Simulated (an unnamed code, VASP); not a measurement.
NaCl in VASP and in the unnamed code

```
Na Cl
1.0
     2.86000    0.00000    0.00000
     0.00000    2.86000    0.00000
     0.00000    0.00000    2.86000
Na Cl
1 1
Direct
  0.00000 0.00000 0.00000
  0.50000 0.50000 0.50000
```

Alike in both runs: task single point; functional PBE; k mesh 3 × 3 × 3; occupations fermi-dirac, width 0.03 eV; no spin polarisation.

|  | VASP | unnamed code |
| --- | --- | --- |
| version | VASP 6.6.1 | unnamed code |
| potentials or method | VASP PAW PBE potentials, release 64 (Na_pv, Cl), cutoff 500 eV | all-electron LAPW, scalar-relativistic |

```csv
,VASP,unnamed code,unnamed code less VASP
gap on the k mesh at the Fermi level (eV),7.04,6.95,-0.090
pressure (GPa),68.7,68.5,-0.16
```

Both programs put the cell under a high pressure, so it lies far from rest at this level. The unnamed code ran all-electron here, and VASP with PAW potentials.

The k mesh is coarse, so the values compare programs but aren't converged.

Time and hardware:

|  | VASP | unnamed code |
| --- | --- | --- |
| wall time | not given | 1.9 s |
| run on | 1 core | 1 thread |
| processor | AMD EPYC 9R45 (Zen 5) | Intel Xeon Platinum 8488C (Sapphire Rapids) |
| launch command | `mpirun -np 1 vasp_std > vasp.out` | `dft run input.yaml --threads 1 --pin off --max-ram 2048MiB --backend cpu --events-out ev --progress --plain --runs-dir out` |

Each run was timed once on a host shared with other jobs, which can slow it. A run may also have computed things that aren't shown. The unnamed code was a development build.
